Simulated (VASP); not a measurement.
# GaN (R3m) in VASP: settings compared

The runs below take GaN through single point, with HSE06, r2SCAN.

All numbers are computed with VASP 6.6.1; they aren't measurements. Logs are shortened: lines on timing, memory, paths and dates and some standing lists are left out, and cuts for length are marked.

### Step 1. The cell of the first run

It takes space group R3m (No. 160, trigonal). The conventional cell has a = 3.085 Å, b = 3.085 Å, c = 7.896 Å, α = 90.00°, β = 90.00°, γ = 120.00°. Within 2.5 Å of Ga (site symmetry 3m) lie 4 N at 1.91 to 1.94 Å. Within 2.5 Å of N (site symmetry 3m) lie 4 Ga at 1.91 to 1.94 Å.

### Step 2. Single point, HSE06 (epitaxial 111 strain -3.0%)

POSCAR

```
GaN
1.0
    0.0653231975      2.2468071623      2.2468071623
    2.2468071623      0.0653231975      2.2468071623
    2.2468071623      2.2468071623      0.0653231975
Ga N
1 1
Direct
    0.0023580667      0.0023580667      0.0023580667
    0.2476419333      0.2476419333      0.2476419333
```

INCAR.step1

```
SYSTEM = GaN
  ALGO = Normal
  EDIFF = 1E-5
  ENCUT = 520
  GGA = PE
  ISIF = 2
  ISMEAR = 0
  LASPH = .True.
  LREAL = .False.
  LWAVE = .True.
  NBANDS = 16
  NELM = 80
  PREC = Accurate
  SIGMA = 0.01
```

INCAR.step2

```
SYSTEM = GaN
  ALGO = Normal
  EDIFF = 1E-6
  ENCUT = 520
  GGA = PE
  HFSCREEN = 0.2079
  ISIF = 2
  ISMEAR = 0
  ISTART = 1
  LASPH = .True.
  LCHARG = .True.
  LELF = .True.
  LHFCALC = .True.
  LREAL = .False.
  LVHAR = .True.
  LWAVE = .False.
  NBANDS = 16
  NELM = 80
  PREC = Accurate
  PRECFOCK = Normal
  SIGMA = 0.01
```

KPOINTS

```
k-points
0
Gamma
  6 6 6
  0 0 0
```

Potentials or basis: VASP PAW PBE potentials, release 64 (Ga_d, N).

On the command line:

```
$ cat potpaw_PBE.64/Ga_d/POTCAR potpaw_PBE.64/N/POTCAR > POTCAR
$ cp INCAR.step1 INCAR
$ mpirun -np 1 vasp_std > vasp.out
$ cp INCAR.step2 INCAR
$ mpirun -np 1 vasp_std > vasp.out
```

OUTCAR:

```text
SYSTEM = GaN
   EDIFF = 1E-6
   ENCUT = 520
   GGA = PE
   HFSCREEN = 0.2079
   ISIF = 2
   ISMEAR = 0
   ISTART = 1
   LASPH = .True.
   LHFCALC = .True.
   LREAL = .False.
   NELM = 80
   PREC = Accurate
   PRECFOCK = Normal

 ion  position               nearest neighbor table
   1  0.002  0.002  0.002-   2 1.91   2 1.91   2 1.91   2 1.94
   2  0.248  0.248  0.248-   1 1.91   1 1.91   1 1.91   1 1.94

  LATTYP: Found a trigonal (rhomboedric) cell.
 ALAT       =     3.1781365561
 COS(alpha) =     0.5288502744

  Lattice vectors:

 A1 = (   0.0653231975,   2.2468071623,   2.2468071623)
 A2 = (   2.2468071623,   0.0653231975,   2.2468071623)
 A3 = (   2.2468071623,   2.2468071623,   0.0653231975)

Analysis of symmetry for initial positions (statically):
=====================================================================
 Subroutine PRICEL returns:
 Original cell was already a primitive cell.

 Routine SETGRP: Setting up the symmetry group for a
 trigonal (rhombohedral) supercell.

 Subroutine GETGRP returns: Found  6 space group operations
 (whereof  6 operations were pure point group operations)
 out of a pool of 12 trial point group operations.

The static configuration has the point symmetry C_3v.

Analysis of symmetry for dynamics (positions and initial velocities):
=====================================================================
 Subroutine PRICEL returns:
 Original cell was already a primitive cell.

 Routine SETGRP: Setting up the symmetry group for a
 trigonal (rhombohedral) supercell.

 Subroutine GETGRP returns: Found  6 space group operations
 (whereof  6 operations were pure point group operations)
 out of a pool of 12 trial point group operations.

The dynamic configuration has the point symmetry C_3v.

 Subroutine INISYM returns: Found  6 space group operations
 (whereof  6 operations are pure point group operations),
 and found     1 'primitive' translations

----------------------------------------------------------------------------------------

                                     Primitive cell

  volume of cell :      21.6954

  direct lattice vectors                    reciprocal lattice vectors
     0.065323197  2.246807162  2.246807162    -0.232485917  0.225917636  0.225917636
     2.246807162  0.065323197  2.246807162     0.225917636 -0.232485917  0.225917636
     2.246807162  2.246807162  0.065323197     0.225917636  0.225917636 -0.232485917

  length of vectors
     3.178136556  3.178136556  3.178136556     0.395129419  0.395129419  0.395129419

  position of ions in fractional coordinates (direct lattice)
     0.002358067  0.002358067  0.002358067
     0.247641933  0.247641933  0.247641933

  ion indices of the primitive-cell ions
   primitive index   ion index
                 1           1
                 2           2

----------------------------------------------------------------------------------------

 KPOINTS: k-points

Automatic generation of k-mesh.
 Grid dimensions read from file:
 generate k-points for:    6    6    6

 Generating k-lattice:

  Cartesian coordinates                     Fractional coordinates (reciprocal lattice)
    -0.038747653  0.037652939  0.037652939     0.166666667  0.000000000  0.000000000
     0.037652939 -0.038747653  0.037652939     0.000000000  0.166666667  0.000000000
     0.037652939  0.037652939 -0.038747653     0.000000000  0.000000000  0.166666667

  Length of vectors
     0.065854903  0.065854903  0.065854903

  Shift w.r.t. Gamma in fractional coordinates (k-lattice)
     0.000000000  0.000000000  0.000000000

 Subroutine IBZKPT returns following result:
 ===========================================

 Found     32 irreducible k-points:

 Following reciprocal coordinates:
            Coordinates               Weight
  0.000000  0.000000  0.000000      1.000000
  0.166667  0.000000  0.000000      6.000000
  0.333333  0.000000  0.000000      6.000000
  0.500000 -0.000000  0.000000      3.000000
  0.166667  0.166667  0.000000      6.000000
  0.333333  0.166667  0.000000     12.000000
[... 16 lines left out ...]
  0.500000  0.500000  0.166667      6.000000
 -0.333333  0.500000  0.166667     12.000000
 [... further k-points ...]
   k-points           NKPTS =     32   k-points in BZ     NKDIM =    216   number of bands    NBANDS=     16
   number of dos      NEDOS =    301   number of ions     NIONS =      2
   total plane-waves  NPLWV =  13824
   dimension x,y,z NGX =    24 NGY =   24 NGZ =   24
   dimension x,y,z NGXF=    48 NGYF=   48 NGZF=   48
   ions per type =               1   1
   NGX,Y,Z   is equivalent  to a cutoff of  12.55, 12.55, 12.55 a.u.
   NGXF,Y,Z  is equivalent  to a cutoff of  25.11, 25.11, 25.11 a.u.
 SYSTEM =  GaN
   PREC   = accura    normal or accurate (medium, high low for compatibility)
   ISTART =      1    job   : 0-new  1-cont  2-samecut
   ICHARG =      0    charge: 1-file 2-atom 10-const
   ISPIN  =      1    spin polarized calculation?
   LNONCOLLINEAR =      F non collinear calculations
   LSORBIT =      F    spin-orbit coupling
   LASPH  =      T    aspherical Exc in radial PAW
   ENCUT  =  520.0 eV  38.22 Ry    6.18 a.u.   5.91  5.91  5.91*2*pi/ulx,y,z
   NELM   =     80;   NELMIN=  2; NELMDL=  0     # of ELM steps
   EDIFF  = 0.1E-05   stopping-criterion for ELM
   LREAL  =      F    real-space projection
   EDIFFG = 0.1E-04   stopping-criterion for IOM
   NSW    =      0    number of steps for IOM
   IBRION =     -1    ionic relax: 0-MD 1-quasi-New 2-CG
   NFREE  =      0    steps in history (QN), initial steepest desc. (CG)
   ISIF   =      2    stress and relaxation
   ISYM   =      3    0-nonsym 1-usesym 2-fastsym
   POTIM  = 0.5000    time-step for ionic-motion
   TEBEG  =    0.0;   TEEND  =   0.0 temperature during run
   PSTRESS=    0.0 pullay stress
   NELECT =      18.0000    total number of electrons
   NUPDOWN=      -1.0000    fix difference up-down
   EMIN   =  10.00;   EMAX   =-10.00  energy-range for DOS
   EFERMI =   0.00;   METHOD = LEGACY
   ISMEAR =     0;   SIGMA  =   0.01  broadening in eV -4-tet -1-fermi 0-gaus
   EFERMI_NEDOS =   21; number of points for ismear=-14 and -15
   IALGO  =     38    algorithm
   IMIX   =      1    mixing-type and parameters
     AMIX     =   0.40;   BMIX     =  1.00
     AMIX_MAG =   1.60;   BMIX_MAG =  1.00
  volume/ion in A,a.u.               =      10.85        73.20
  Fermi-wavevector in a.u.,A,eV,Ry     =   1.538307  2.906979 32.196682  2.366389
  Thomas-Fermi vector in A             =   2.644694
   LORBIT       =      0    0 simple, 1 ext, 2 COOP (PROOUT), +10 PAW based schemes
   GGA     = PE    functional components
   LHFCALC =     T    Hartree Fock is set to
   PRECFOCK=normal    Normal, Fast or Accurate (Low or Medium for compatibility)
   ENCUT4O =  -1.0   cutoff for four orbital integrals eV
   NKREDX  =     1    reduce k-point grid by
   NKREDY  =     1    reduce k-point grid by
   NKREDZ  =     1    reduce k-point grid by
   AEXX    =    0.2500 exact exchange contribution
   HFSCREEN=    0.2079 screening length (either q_TF or 0.3 A-1)
   HFSCREENC=   0.2079 screening length for correlation (either q_TF or 0.3 A-1)
   ENCUTFOCK=  -1.0 apply spherical cutoff to Coloumb kernel
   IVDW    =     0    specifies the selected vdW correction
   LEPSILON=     F    determine dielectric tensor
   LRPA    =     F    only Hartree local field effects (RPA)
 non-spin polarized calculation
 Gauss-broadening in eV      SIGMA  =   0.01
  energy-cutoff  :      520.00
  volume of cell :       21.70
 maximum number of plane-waves:       598
  NGX = 18; NGY = 18; NGZ = 18

 number of electron      18.0000000 magnetization

 Free energy of the ion-electron system (eV)
  ---------------------------------------------------
  ext. energy  EPLUGINS =         0.00000000
  ---------------------------------------------------
  free energy    TOTEN  =       -14.67520061 eV

  energy without entropy =      -14.67520061  energy(sigma->0) =      -14.67520061

 E-fermi :   5.2319     XC(G=0):  -9.7874

 val. band max:        5.1470316066   @ k =   0.0000   0.0000   0.0000
 cond. band min:       8.3444880590   @ k =   0.0000   0.0000   0.0000
 fundamental gap:      3.1974564524
 Fermi energy:         5.2318534119

 k-point     1 :       0.0000    0.0000    0.0000
  band No.  band energies     occupation
      1     -12.8809      2.00000
      2     -10.5694      2.00000
      3     -10.5552      2.00000
      4     -10.5552      2.00000
      5     -10.1895      2.00000
      6     -10.1895      2.00000
[... 8 lines left out ...]
     15      25.9361      0.00000
     16      26.1484      0.00000

 k-point     2 :       0.1667    0.0000    0.0000
  band No.  band energies     occupation
      1     -12.5776      2.00000
      2     -10.5287      2.00000
      3     -10.5141      2.00000
      4     -10.3833      2.00000
      5     -10.1934      2.00000
      6     -10.1915      2.00000
[... 8 lines left out ...]
     15      23.8273      0.00000
     16      24.1665      0.00000

 k-point     3 :       0.3333    0.0000    0.0000
  band No.  band energies     occupation
      1     -12.1505      2.00000
      2     -10.4754      2.00000
      3     -10.4584      2.00000
      4     -10.1778      2.00000
      5     -10.1661      2.00000
      6      -9.4875      2.00000
[... 8 lines left out ...]
     15      24.2753      0.00000
     16      25.5452      0.00000

 k-point     4 :       0.5000   -0.0000    0.0000
  band No.  band energies     occupation
      1     -12.0470      2.00000
      2     -10.4651      2.00000
      3     -10.4474      2.00000
      4     -10.1506      2.00000
      5     -10.1351      2.00000
      6      -8.5044      2.00000
[... 8 lines left out ...]
     15      26.6975      0.00000
     16      28.1747      0.00000
[... 324 lines left out ...]
 k-point    22 :      -0.1667    0.3333    0.1667
  band No.  band energies     occupation
      1     -11.9752      2.00000
      2     -10.4051      2.00000
      3     -10.3773      2.00000
      4     -10.2666      2.00000
      5     -10.1510      2.00000
      6      -8.6542      2.00000
[... 8 lines left out ...]
     15      27.4050      0.00000
     16      30.3359      0.00000

 k-point    23 :       0.5000    0.5000    0.1667
  band No.  band energies     occupation
      1     -11.9292      2.00000
      2     -10.4163      2.00000
      3     -10.2845      2.00000
      4     -10.2725      2.00000
      5     -10.1290      2.00000
      6      -8.2848      2.00000
[... 8 lines left out ...]
     15      30.2523      0.00000
     16      30.2680      0.00000

 k-point    24 :      -0.3333    0.5000    0.1667
  band No.  band energies     occupation
      1     -11.9071      2.00000
      2     -10.4007      2.00000
      3     -10.3360      2.00000
      4     -10.2125      2.00000
      5     -10.1492      2.00000
      6      -7.7860      2.00000
[... 8 lines left out ...]
     15      28.0872      0.00000
     16      30.8720      0.00000

 [... further k-points ...]

------------------------ aborting loop because EDIFF is reached ----------------------------------------

  FORCE on cell =-STRESS in cart. coord.  units (eV):
  Direction    XX          YY          ZZ          XY          YZ          ZX
  --------------------------------------------------------------------------------------
  -------------------------------------------------------------------------------------
  Total        1.3779215      1.3779215      1.3779215     -0.7079166     -0.7079166     -0.7079166
  in kB      101.7577198    101.7577198    101.7577198    -52.2787237    -52.2787237    -52.2787237
  external PRESSURE =     101.7577198 kB  Pullay stress =       0.0000000 kB

 VOLUME and BASIS-vectors are now :
 -----------------------------------------------------------------------------
  energy-cutoff  :      520.00
  volume of cell :       21.70
      direct lattice vectors                 reciprocal lattice vectors
     0.065323197  2.246807162  2.246807162    -0.232485917  0.225917636  0.225917636
     2.246807162  0.065323197  2.246807162     0.225917636 -0.232485917  0.225917636
     2.246807162  2.246807162  0.065323197     0.225917636  0.225917636 -0.232485917

 POSITION                                       TOTAL-FORCE (eV/Angst)
 -----------------------------------------------------------------------------------
      0.01075      0.01075      0.01075        -0.006165     -0.006165     -0.006165
      1.12898      1.12898      1.12898         0.006165      0.006165      0.006165
 -----------------------------------------------------------------------------------
    total drift:                               -0.000036     -0.000036     -0.000043

  FREE ENERGIE OF THE ION-ELECTRON SYSTEM (eV)
  ---------------------------------------------------
  free  energy   TOTEN  =       -14.6752006123 eV

  energy  without entropy=      -14.6752006123  energy(sigma->0) =      -14.67520061
```

Wall time 1.6 h (1 thread of Intel Xeon 8259CL, shared host); peak memory 0.26 GiB.

What came out:

```
Free energy            : -14.6752 eV
Pressure               : 10.2 GPa
Largest force          : 0.011 eV/Å
Band gap on the k mesh : 3.20 eV
```

Forces on the atoms (eV/Å):
```
Ga  -0.006 -0.006 -0.006
N    0.006  0.006  0.006
```

Stress tensor (GPa, compression positive):
```
10.18 -5.23 -5.23
-5.23 10.18 -5.23
-5.23 -5.23 10.18
```

Caveat: the cell differs from its parent crystal (epitaxial 111 strain -3.0%); the cell stands under pressure; the structure was generated, so it needn't be the stable form of GaN; the PAW data sets were made with another functional, which shifts forces and pressure a little.

(Continued in part 2 of 2.)
